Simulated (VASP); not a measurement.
# SnO (P4/nmm) in VASP: notebook

SnO is run at these levels: PBEsol; tasks: single point.

All numbers are computed with VASP 6.6.1; they aren't measurements. Logs are shortened: lines on timing, memory, paths and dates and some standing lists are left out, and cuts for length are marked.

## (1) The cell of the first run

It takes space group P4/nmm (No. 129, tetragonal). The conventional cell has a = 4.034 Å, b = 4.034 Å, c = 4.582 Å, α = 90.00°, β = 90.00°, γ = 90.00°. Within 3.0 Å of Sn (site symmetry 4mm) lie 4 O at 2.29 Å. O (site symmetry -4m2) has 4 Sn at 2.29 Å and 4 O at 2.85 Å within 3.0 Å.

## (2) Single point, PBEsol (biaxial strain in the a-b plane: +6.0 %)

The input, INCAR:

```
ALGO     = Normal         # electronic algorithm
EDIFF    = 1E-6           # SCF threshold, eV
ENCUT    = 520            # plane-wave cutoff, eV
GGA      = PS             # functional
ISIF     = 2              # what is computed and relaxed
ISMEAR   = 0              # smearing method
LASPH    = True           # aspherical terms in the spheres
LCHARG   = True           # write CHGCAR
LELF     = True           # ELF
LREAL    = False          # projectors in reciprocal space
LVHAR    = True         
LWAVE    = False          # write WAVECAR
NBANDS   = 28             # bands
NELM     = 60             # most SCF steps
PREC     = Accurate       # precision mode
SIGMA    = 0.1            # smearing width, eV
```

The input, KPOINTS:

```
k-points
0
Gamma
  14 14 12
```

The input, POSCAR:

```
SnO
1.0
    4.0336116093      0.0000000000      0.0000000000
    0.0000000000      4.0336116093      0.0000000000
    0.0000000000      0.0000000000      4.5823080290
Sn O
2 2
Direct
    0.0000000000      0.5000000000      0.2381160792
    0.5000000000      0.0000000000      0.7618839208
    0.5000000000      0.5000000000      0.0000000000
    0.0000000000      0.0000000000      0.0000000000
```

Potentials or basis: VASP PAW PBE potentials, release 64 (Sn_d, O).

On the command line:

```
$ cat potpaw_PBE.64/Sn_d/POTCAR potpaw_PBE.64/O/POTCAR > POTCAR
$ mpirun -np 1 vasp_std > vasp.out
```

OUTCAR:

```text
EDIFF = 1E-6
   ENCUT = 520
   GGA = PS
   ISIF = 2
   ISMEAR = 0
   LASPH = True
   LREAL = False
   NELM = 60
   PREC = Accurate

 ion  position               nearest neighbor table
   1  0.000  0.500  0.238-   3 2.29   4 2.29   4 2.29   3 2.29   2 3.59   2 3.59   2 3.59   2 3.59
                             2 3.73   2 3.73   2 3.73   2 3.73
   2  0.500  0.000  0.762-   3 2.29   4 2.29   3 2.29   4 2.29   1 3.59   1 3.59   1 3.59   1 3.59
                             1 3.73   1 3.73   1 3.73   1 3.73
   3  0.500  0.500  0.000-   1 2.29   2 2.29   2 2.29   1 2.29
   4  0.000  0.000  0.000-   1 2.29   2 2.29   1 2.29   2 2.29

  LATTYP: Found a simple tetragonal cell.
 ALAT       =     4.0336116093
 C/A-ratio  =     1.1360310493

  Lattice vectors:

 A1 = (   4.0336116093,   0.0000000000,   0.0000000000)
 A2 = (   0.0000000000,   4.0336116093,   0.0000000000)
 A3 = (   0.0000000000,   0.0000000000,   4.5823080290)

Analysis of symmetry for initial positions (statically):
=====================================================================
 Subroutine PRICEL returns:
 Original cell was already a primitive cell.

 Routine SETGRP: Setting up the symmetry group for a
 simple tetragonal supercell.

 Subroutine GETGRP returns: Found 16 space group operations
 (whereof  8 operations were pure point group operations)
 out of a pool of 16 trial point group operations.

The static configuration has the point symmetry D_2d.
 The point group associated with its full space group is D_4h.

Analysis of symmetry for dynamics (positions and initial velocities):
=====================================================================
 Subroutine PRICEL returns:
 Original cell was already a primitive cell.

 Routine SETGRP: Setting up the symmetry group for a
 simple tetragonal supercell.

 Subroutine GETGRP returns: Found 16 space group operations
 (whereof  8 operations were pure point group operations)
 out of a pool of 16 trial point group operations.

The dynamic configuration has the point symmetry D_2d.
 The point group associated with its full space group is D_4h.

 Subroutine INISYM returns: Found 16 space group operations
 (whereof  8 operations are pure point group operations),
 and found     1 'primitive' translations

[... 90 lines left out ...]
   ISTART =      0    job   : 0-new  1-cont  2-samecut
   ICHARG =      2    charge: 1-file 2-atom 10-const
   ISPIN  =      1    spin polarized calculation?
   LNONCOLLINEAR =      F non collinear calculations
   LSORBIT =      F    spin-orbit coupling
   LASPH  =      T    aspherical Exc in radial PAW
   ENCUT  =  520.0 eV  38.22 Ry    6.18 a.u.   7.50  7.50  8.52*2*pi/ulx,y,z
   NELM   =     60;   NELMIN=  2; NELMDL= -5     # of ELM steps
   EDIFF  = 0.1E-05   stopping-criterion for ELM
   LREAL  =      F    real-space projection
   EDIFFG = 0.1E-04   stopping-criterion for IOM
   NSW    =      0    number of steps for IOM
   IBRION =     -1    ionic relax: 0-MD 1-quasi-New 2-CG
   NFREE  =      0    steps in history (QN), initial steepest desc. (CG)
   ISIF   =      2    stress and relaxation
   ISYM   =      2    0-nonsym 1-usesym 2-fastsym
   POTIM  = 0.5000    time-step for ionic-motion
   TEBEG  =    0.0;   TEEND  =   0.0 temperature during run
   PSTRESS=    0.0 pullay stress
   NELECT =      40.0000    total number of electrons
   NUPDOWN=      -1.0000    fix difference up-down
   EMIN   =  10.00;   EMAX   =-10.00  energy-range for DOS
   EFERMI =   0.00;   METHOD = LEGACY
   ISMEAR =     0;   SIGMA  =   0.10  broadening in eV -4-tet -1-fermi 0-gaus
   EFERMI_NEDOS =   21; number of points for ismear=-14 and -15
   IALGO  =     38    algorithm
   IMIX   =      4    mixing-type and parameters
     AMIX     =   0.40;   BMIX     =  1.00
     AMIX_MAG =   1.60;   BMIX_MAG =  1.00
  volume/ion in A,a.u.               =      18.64       125.78
  Fermi-wavevector in a.u.,A,eV,Ry     =   1.330263  2.513832 24.076847  1.769598
  Thomas-Fermi vector in A             =   2.459363
   LORBIT       =      0    0 simple, 1 ext, 2 COOP (PROOUT), +10 PAW based schemes
   GGA     = PS    functional components
   LHFCALC =     F    Hartree Fock is set to
   AEXX    =    0.0000 exact exchange contribution
   IVDW    =     0    specifies the selected vdW correction
   LEPSILON=     F    determine dielectric tensor
   LRPA    =     F    only Hartree local field effects (RPA)
 non-spin polarized calculation
 Gauss-broadening in eV      SIGMA  =   0.10
  energy-cutoff  :      520.00
  volume of cell :       74.55
 maximum number of plane-waves:      2035
 NGX is ok and might be reduce to    30
   NGX = 15   NGY = 15   NGZ = 17

 number of electron      40.0000012 magnetization

 Free energy of the ion-electron system (eV)
  ---------------------------------------------------
  ext. energy  EPLUGINS =         0.00000000
  ---------------------------------------------------
  free energy    TOTEN  =       -23.98383178 eV

  energy without entropy =      -23.98383178  energy(sigma->0) =      -23.98383178

 E-fermi :   6.0129     XC(G=0): -10.2059

 val. band max:        5.6773325322   @ k =   0.1429   0.1429   0.0000
 cond. band min:       6.3273406293   @ k =   0.5000   0.5000   0.0000
 fundamental gap:      0.6500080971
 Fermi energy:         6.0128630488

 k-point     1 :       0.0000    0.0000    0.0000
  band No.  band energies     occupation
      1     -15.4996      2.00000
      2     -15.2019      2.00000
      3     -15.2019      2.00000
      4     -15.1725      2.00000
      5     -15.1608      2.00000
      6     -15.1531      2.00000
[... 733 lines left out ...]
     27      13.6675      0.00000
     28      14.2220      0.00000

 [... further k-points ...]
[... 5 lines left out ...]
  --------------------------------------------------------------------------------------
  -------------------------------------------------------------------------------------
  Total       -4.2084971     -4.2084971     -0.6723838      0.0000000      0.0000000      0.0000000
  in kB      -90.4409627    -90.4409627    -14.4495851      0.0000000      0.0000000      0.0000000
  external PRESSURE =     -65.1105035 kB  Pullay stress =       0.0000000 kB

 VOLUME and BASIS-vectors are now :
 -----------------------------------------------------------------------------
  energy-cutoff  :      520.00
  volume of cell :       74.55
      direct lattice vectors                 reciprocal lattice vectors
     4.033611609  0.000000000  0.000000000     0.247916780  0.000000000  0.000000000
     0.000000000  4.033611609  0.000000000     0.000000000  0.247916780  0.000000000
     0.000000000  0.000000000  4.582308029     0.000000000  0.000000000  0.218230637

 POSITION                                       TOTAL-FORCE (eV/Angst)
 -----------------------------------------------------------------------------------
      0.00000      2.01681      1.09112         0.000000      0.000000     -0.241625
      2.01681      0.00000      3.49119        -0.000000      0.000000      0.241625
      2.01681      2.01681      0.00000        -0.000000      0.000000      0.000000
      0.00000      0.00000      0.00000         0.000000     -0.000000      0.000000
 -----------------------------------------------------------------------------------
    total drift:                                0.000000      0.000000     -0.000000

  FREE ENERGIE OF THE ION-ELECTRON SYSTEM (eV)
  ---------------------------------------------------
  free  energy   TOTEN  =       -23.9838317841 eV

  energy  without entropy=      -23.9838317789  energy(sigma->0) =      -23.98383178
```

OSZICAR:

```text
N       E                     dE             d eps       ncg     rms          rms(c)
DAV:   1     0.411014910913E+03    0.41101E+03   -0.19862E+04 14556   0.214E+03
DAV:   2     0.364931619582E+02   -0.37452E+03   -0.35973E+03 14592   0.532E+02
DAV:   3    -0.242055812991E+02   -0.60699E+02   -0.59391E+02 16172   0.179E+02
DAV:   4    -0.272446211378E+02   -0.30390E+01   -0.30230E+01 16236   0.425E+01
DAV:   5    -0.273164717135E+02   -0.71851E-01   -0.71838E-01 15604   0.716E+00    0.107E+01
DAV:   6    -0.241437406039E+02    0.31727E+01   -0.16366E+01 22740   0.452E+01    0.525E+00
DAV:   7    -0.240239700395E+02    0.11977E+00   -0.21732E+00 16112   0.846E+00    0.242E+00
DAV:   8    -0.239943970494E+02    0.29573E-01   -0.34749E-01 15600   0.357E+00    0.759E-01
DAV:   9    -0.239831674308E+02    0.11230E-01   -0.48677E-02 22960   0.195E+00    0.248E-01
DAV:  10    -0.239843161584E+02   -0.11487E-02   -0.81474E-03 20300   0.826E-01    0.159E-01
DAV:  11    -0.239838238607E+02    0.49230E-03   -0.28737E-03 21888   0.438E-01    0.307E-02
DAV:  12    -0.239838315226E+02   -0.76619E-05   -0.27973E-04 15572   0.117E-01    0.223E-02
DAV:  13    -0.239838316874E+02   -0.16486E-06   -0.20707E-05 15336   0.301E-02    0.206E-03
DAV:  14    -0.239838317841E+02   -0.96639E-07   -0.93335E-07  9144   0.888E-03
   1 F= -.23983832E+02 E0= -.23983832E+02  d E =-.513749E-08
```

Run time: 12 min. Hardware: 1 thread of Intel Xeon 8259CL, shared host; peak memory 0.5 GiB.

What came out:

```yaml
Free_energy: -23.9838 eV
Pressure: -6.5 GPa
Largest_force: 0.242 eV/Å
Band_gap_on_the_k_mesh: 0.65 eV (least direct gap 1.75 eV)
```

Forces in eV/Å, atoms in the order of the input:
```
Sn   0.000  0.000 -0.242
Sn   0.000  0.000  0.242
O    0.000  0.000  0.000
O    0.000  0.000  0.000
```

Stress tensor (GPa, compression positive):
```
-9.04  0.00  0.00
 0.00 -9.04  0.00
 0.00  0.00 -1.44
```

Caveat: the cell differs from its parent crystal (biaxial strain in the a-b plane: +6.0 %); the stress differs along the axes, from -9 to -1 GPa; semilocal functionals underestimate gaps, and a narrow one can read as zero; the PAW data sets were made with another functional, which shifts forces and pressure a little; spin-orbit coupling is left out, which moves the levels of the heavy elements. A k mesh can miss the band edges.

## (3) Single point, PBEsol (biaxial strain in the a-b plane: +2.0 %)

The input, INCAR:

```
PREC = Accurate
ENCUT = 520
EDIFF = 1E-7
ISMEAR = 0
SIGMA = 0.1
LREAL = False
LASPH = True
NELM = 60
ALGO = Normal
ISIF = 2
LWAVE = False
LCHARG = False
GGA = PS
NBANDS = 28
```

The input, KPOINTS:

```
regular mesh
0
Gamma
  14 14 12
```

The input, POSCAR:

```
SnO
1.0
    3.8813998504      0.0000000000      0.0000000000
    0.0000000000      3.8813998504      0.0000000000
    0.0000000000      0.0000000000      4.6963903866
Sn O
2 2
Direct
    0.0000000000      0.5000000000      0.2423994252
    0.5000000000      0.0000000000      0.7576005748
    0.5000000000      0.5000000000      0.0000000000
    0.0000000000      0.0000000000      0.0000000000
```

Potentials or basis: VASP PAW PBE potentials, release 64 (Sn_d, O).

On the command line:

```
$ cat potpaw_PBE.64/Sn_d/POTCAR potpaw_PBE.64/O/POTCAR > POTCAR
$ mpirun -np 1 vasp_std > vasp.out
```

Run time: 8.9 min. Hardware: 1 thread of Intel Xeon 8259CL, shared host; peak memory 0.48 GiB.

Results (log left out):

- Free energy: -24.1876 eV
- Pressure: -2.7 GPa
- Largest force: 0.145 eV/Å
- Band gap on the k mesh: 0.16 eV (least direct gap 1.79 eV)

Forces on the atoms (eV/Å):
```
Sn   0.000  0.000 -0.145
Sn   0.000  0.000  0.145
O    0.000  0.000  0.000
O    0.000  0.000  0.000
```

Stress tensor (GPa, compression positive):
```
-3.68  0.00  0.00
 0.00 -3.68  0.00
 0.00  0.00 -0.86
```

Levels at points of the mesh, in eV from the valence-band top:
```csv
k point,band 17,band 18,band 19,band 20,band 21,band 22,band 23,band 24
"(0.00, 0.00, 0.00)",-3.13,-2.95,-2.95,-0.04,2.12,4.63,4.63,4.77
"(0.50, 0.00, 0.00)",-4.57,-4.57,-2.41,-2.41,3.41,3.41,5.84,5.84
"(0.50, 0.50, 0.00)",-2.29,-2.29,-1.63,-1.63,0.16,0.16,4.72,4.72
"(0.00, 0.00, 0.50)",-2.97,-2.97,-2.90,-1.72,1.54,2.89,2.89,3.46
"(0.50, 0.00, 0.50)",-4.51,-4.51,-1.43,-1.43,2.82,2.82,5.29,5.29
"(0.50, 0.50, 0.50)",-2.58,-2.58,-2.29,-2.29,2.58,2.58,4.36,4.36
```

Caveat: the cell differs from its parent crystal (biaxial strain in the a-b plane: +2.0 %); semilocal functionals underestimate gaps, and a narrow one can read as zero; the PAW data sets were made with another functional, which shifts forces and pressure a little; spin-orbit coupling is left out, which moves the levels of the heavy elements.

## (4) Single point, PBEsol (biaxial strain in the a-b plane: +4.0 %, then relaxed in part)

The input, INCAR:

```
SYSTEM = SnO
PREC = Accurate
ENCUT = 520
EDIFF = 1E-7
ISMEAR = 0
SIGMA = 0.1
LREAL = .FALSE.
LASPH = .TRUE.
NELM = 60
ALGO = Normal
ISIF = 2
LWAVE = .FALSE.
LCHARG = .FALSE.
GGA = PS
NBANDS = 28
```

The input, KPOINTS:

```
regular mesh
0
G
  14 14 12
  0 0 0
```

The input, POSCAR:

```
SnO
1.0
    3.9575057298      0.0000000000      0.0000000000
    0.0000000000      3.9575057298      0.0000000000
    0.0000000000      0.0000000000      4.6051257649
Sn O
2 2
Direct
    0.0000000000      0.5000000000      0.2381160792
    0.5000000000      0.0000000000      0.7618839208
    0.5000000000      0.5000000000      0.0000000000
    0.0000000000      0.0000000000      0.0000000000
```

On the command line:

```
$ cat potpaw_PBE.64/Sn_d/POTCAR potpaw_PBE.64/O/POTCAR > POTCAR
$ mpirun -np 1 vasp_std > vasp.out
```

Run time: 9.7 min. Hardware: 1 thread of Intel Xeon 8259CL, shared host; peak memory 0.48 GiB.

It converged, with:

```
Free energy            : -24.1103 eV
Pressure               : -3.8 GPa
Largest force          : 0.074 eV/Å
Band gap on the k mesh : 0.48 eV (least direct gap 1.78 eV)
```

Forces on the atoms (eV/Å):
```
Sn   0.000  0.000  0.074
Sn   0.000  0.000 -0.074
O    0.000  0.000  0.000
O    0.000  0.000  0.000
```

Stress tensor (GPa, compression positive):
```
-5.78  0.00  0.00
 0.00 -5.78  0.00
 0.00  0.00  0.16
```

Levels at points of the mesh, in eV from the valence-band top:
```
           k point  band 17  band 18  band 19  band 20  band 21  band 22  band 23  band 24
(0.00, 0.00, 0.00)    -2.88    -2.88    -2.85    -0.14     2.10     4.81     4.81     4.93
(0.50, 0.00, 0.00)    -4.21    -4.21    -2.03    -2.03     3.58     3.58     5.93     5.93
(0.50, 0.50, 0.00)    -2.21    -2.21    -1.30    -1.30     0.48     0.48     5.12     5.12
(0.00, 0.00, 0.50)    -2.89    -2.89    -2.80    -1.21     1.35     3.06     3.06     3.33
(0.50, 0.00, 0.50)    -4.35    -4.35    -1.12    -1.12     2.97     2.97     5.36     5.36
(0.50, 0.50, 0.50)    -2.33    -2.33    -2.21    -2.21     2.96     2.96     4.54     4.54
```

Caveat: the cell differs from its parent crystal (biaxial strain in the a-b plane: +4.0 %, then relaxed in part); the stress differs along the axes, from -6 to 0 GPa; semilocal functionals underestimate gaps, and a narrow one can read as zero; the PAW data sets were made with another functional, which shifts forces and pressure a little; spin-orbit coupling is left out, which moves the levels of the heavy elements. A k mesh can miss the band edges.

## (5) Single point, PBEsol

The input, INCAR:

```
PREC     = Accurate       # precision mode
ENCUT    = 520            # plane-wave cutoff, eV
EDIFF    = 1E-6           # SCF threshold, eV
ISMEAR   = 0              # smearing method
SIGMA    = 0.1            # smearing width, eV
LREAL    = Auto         
LASPH    = T              # aspherical terms in the spheres
NELM     = 80             # most SCF steps
ALGO     = Fast           # electronic algorithm
ISIF     = 2              # what is computed and relaxed
LWAVE    = F              # write WAVECAR
LCHARG   = F              # write CHGCAR
GGA      = PS             # functional
NBANDS   = 94             # bands
```

The input, KPOINTS:

```
regular mesh
0
Gamma
  8 8 8
```

The input, POSCAR:

```
SnO
1.0
   -3.8052939805      3.8052939805     -4.7534316333
   -3.8052939805     -3.8052939805      4.7534316333
    3.8052939805      3.8052939805      4.7534316333
Sn O
8 8
Direct
    0.7500000000      0.6211997111      0.3711997111
    0.2500000000      0.1211997111      0.3711997111
    0.2500000000      0.6211997111      0.8711997111
    0.7500000000      0.1211997111      0.8711997111
    0.2500000000      0.6288002889      0.3788002889
    0.7500000000      0.1288002889      0.3788002889
    0.7500000000      0.6288002889      0.8788002889
    0.2500000000      0.1288002889      0.8788002889
    0.5000000000      0.2500000000      0.2500000000
    0.0000000000      0.7500000000      0.2500000000
    0.0000000000      0.2500000000      0.7500000000
    0.5000000000      0.7500000000      0.7500000000
    0.5000000000      0.5000000000      0.0000000000
    0.0000000000      0.0000000000      0.0000000000
    0.0000000000      0.5000000000      0.5000000000
    0.5000000000      0.0000000000      0.5000000000
```

On the command line:

```
$ cat potpaw_PBE.64/Sn_d/POTCAR potpaw_PBE.64/O/POTCAR > POTCAR
$ mpirun -np 1 vasp_std > vasp.out
```

Wall time 1.6 h (1 thread of Oxide Virtual Turin-like, shared host); peak memory 0.96 GiB.

It converged, with:

- Free energy: -96.8730 eV
- Pressure: 0.2 GPa
- Largest force: 0.084 eV/Å
- Band gap on the k mesh: zero (bands 80 and 81 overlap by 0.10 eV)

Forces on the atoms (eV/Å):
```
Sn   0.000  0.000  0.084
Sn   0.000  0.000  0.084
Sn   0.000  0.000  0.084
Sn   0.000  0.000  0.084
Sn   0.000  0.000 -0.084
Sn   0.000  0.000 -0.084
Sn   0.000  0.000 -0.084
Sn   0.000  0.000 -0.084
O    0.000  0.000  0.000
O    0.000  0.000  0.000
O    0.000  0.000  0.000
O    0.000  0.000  0.000
O    0.000  0.000  0.000
O    0.000  0.000  0.000
O    0.000  0.000  0.000
O    0.000  0.000  0.000
```

Levels at points of the mesh, in eV from the Fermi level:
```
           k point  band 76  band 77  band 78  band 79  band 80  band 81  band 82  band 83  band 84  band 85
(0.00, 0.00, 0.00)    -1.80    -1.80    -1.80    -1.80    -0.15    -0.15    -0.07     2.05     2.58     2.58
(0.50, 0.00, 0.00)    -2.11    -1.98    -1.98    -0.74    -0.74     1.54     1.54     1.71     1.71     2.49
(0.00, 0.50, 0.00)    -2.31    -2.31    -2.31    -0.82    -0.82     1.94     1.94     1.94     1.94     1.94
(0.50, 0.50, 0.50)    -2.84    -2.84    -2.58    -2.58    -2.27     1.52     2.22     2.22     2.72     2.72
```

Caveat: semilocal functionals underestimate gaps, and a narrow one can read as zero; the PAW data sets were made with another functional, which shifts forces and pressure a little; spin-orbit coupling is left out, which moves the levels of the heavy elements.

## (6) The runs side by side

```tsv
cell	k mesh	gap on the mesh (eV)	pressure (GPa)	largest force (eV/Å)
a = 4.034, b = 4.034, c = 4.582 Å, 4 atoms, atomic positions A	14 × 14 × 12	0.65	-6.5	0.24
a = 3.881, b = 3.881, c = 4.696 Å, 4 atoms, atomic positions B	14 × 14 × 12	0.16	-2.7	0.14
a = 3.958, b = 3.958, c = 4.605 Å, 4 atoms, atomic positions A	14 × 14 × 12	0.48	-3.8	0.07
a = 7.180 Å, angles 97.1, 116.0, 116.0°, 16 atoms, atomic positions C	8 × 8 × 8	none	0.2	0.08
```

Alike in all rows: task single point; level PBEsol; potentials or basis VASP PAW PBE potentials, release 64 (Sn_d, O); no spin polarisation; cutoff (eV) 520; smearing gaussian 0.1 eV.

Caveats: semilocal functionals underestimate gaps, and a narrow one can read as zero; the PAW data sets were made with another functional, which shifts forces and pressure a little; spin-orbit coupling is left out, which moves the levels of the heavy elements; the stress differs along the axes, from -9 to -1 GPa (at least some runs); the stress differs along the axes, from -6 to 0 GPa (at least some runs).

Total energies depend on the potentials used, so only differences within one code and one set of settings carry meaning.

The gap in the log of VASP goes by the Fermi energy; the results here count the filled bands.